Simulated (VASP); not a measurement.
The system is BP.

```
CELL_PARAMETERS angstrom
1.62228 -4.58112 0.00000
1.62228 4.58112 0.00000
0.00000 0.00000 3.94975
ATOMIC_POSITIONS crystal
B 0.58500 0.41500 0.25000
B 0.41500 0.58500 0.75000
P 0.86000 0.14000 0.25000
P 0.14000 0.86000 0.75000
```

The cell was generated, and may not be a known phase.

```yaml
Program: VASP 6.6.1
Task: relaxation of cell and atoms
Functional: PBE
Potentials_or_basis: VASP PAW PBE potentials, release 64 (B_h, P)
Cutoff: 1230 eV
k_mesh: 6 × 6 × 4
Occupations: gaussian, width 0.1 eV
Spin: no spin polarisation
```

At the start: pressure -24.1 GPa; volume 14.68 Å³/atom.

Where does the relaxation end?

Over 75 steps the energy falls by 1016.4 meV/atom and the volume is 13.44 Å³/atom (-8.4 %); space group Cmcm (No. 63, to 0.1 Å) before and after.

The path:
```
step  energy change (eV)  largest force (eV/Å)  pressure (GPa)  volume (Å³)
   1              0.0000                0.3659          -24.09        58.71
   3             -2.1386                0.6731            0.53        39.71
   5             -2.4300                0.8185            9.03        37.63
   7             -2.5929                1.0230           -2.04        40.29
   9             -2.7661                1.1895           -5.77        42.11
  11             -3.1717                2.9248           27.13        43.90
  13             -3.4713                1.0865           12.00        43.44
  15             -3.6218                1.6098           12.07        45.89
  17             -3.8077                0.3796           -2.70        51.15
  19             -3.8133                0.2858           -0.80        50.29
  21             -3.8331                0.1887           -0.75        50.44
  23             -3.8357                0.7299           -0.62        51.08
  25             -3.8600                0.4455           -0.52        50.80
  27             -3.8877                0.2036           -1.65        50.93
  29             -3.8925                0.1474           -2.10        50.96
  31             -3.8952                0.0798           -2.50        50.99
  33             -3.9176                0.2000            0.26        49.66
  35             -3.9268                0.2432            0.74        49.27
  37             -3.9394                0.5585           -1.24        48.65
  39             -3.9625                0.3343           -0.71        48.89
  41             -3.9740                0.2301            0.49        48.24
  43             -3.9827                0.1048            0.85        48.01
  45             -3.9948                0.1518           -0.39        48.33
  47             -3.9954                0.1949           -0.65        48.40
  49             -3.9991                0.1802           -0.15        48.32
  51             -4.0015                0.1266            0.36        48.28
  53             -4.0058                0.3312            2.09        48.47
  55             -4.0070                0.2677            1.62        48.45
  57             -4.0120                0.2318            1.47        48.68
  59             -4.0274                0.1503            0.57        49.57
  61             -4.0395                0.2900           -1.00        50.15
  63             -4.0421                0.2064           -0.40        50.02
  65             -4.0476                0.0656            0.76        49.94
  67             -4.0523                0.0760            0.75        50.47
  69             -4.0603                0.1914           -0.82        52.65
  71             -4.0644                0.0529            0.12        53.21
  73             -4.0649                0.0452            0.20        53.41
  75             -4.0655                0.0230           -0.08        53.78
```

Final structure:
```yaml
crystal:
  lattice:
    - [1.46367, -6.35996, 0.00000]
    - [1.46367, 6.35996, 0.00000]
    - [0.00000, 0.00000, 2.88845]
  atoms:
    - { symbol: B, position: [0.70096, 0.29904, 0.25000] }
    - { symbol: B, position: [0.29904, 0.70096, 0.75000] }
    - { symbol: P, position: [0.85552, 0.14448, 0.25000] }
    - { symbol: P, position: [0.14448, 0.85552, 0.75000] }
```

Caveat: the k points lie up to 0.54 Å⁻¹ apart in the final cell, too coarse for converged energies and pressures of a metal; a cell axis changed by over 15 % at a fixed basis, so the end point is rough.

Run time: the PBE cell relaxation behind this (4 atoms in its input) took 60 min of wall time on one MPI rank of Intel Xeon Platinum 8488C (Sapphire Rapids). Command: `mpirun -np 1 vasp_std > vasp.out`. The host was shared, so the time is rough.
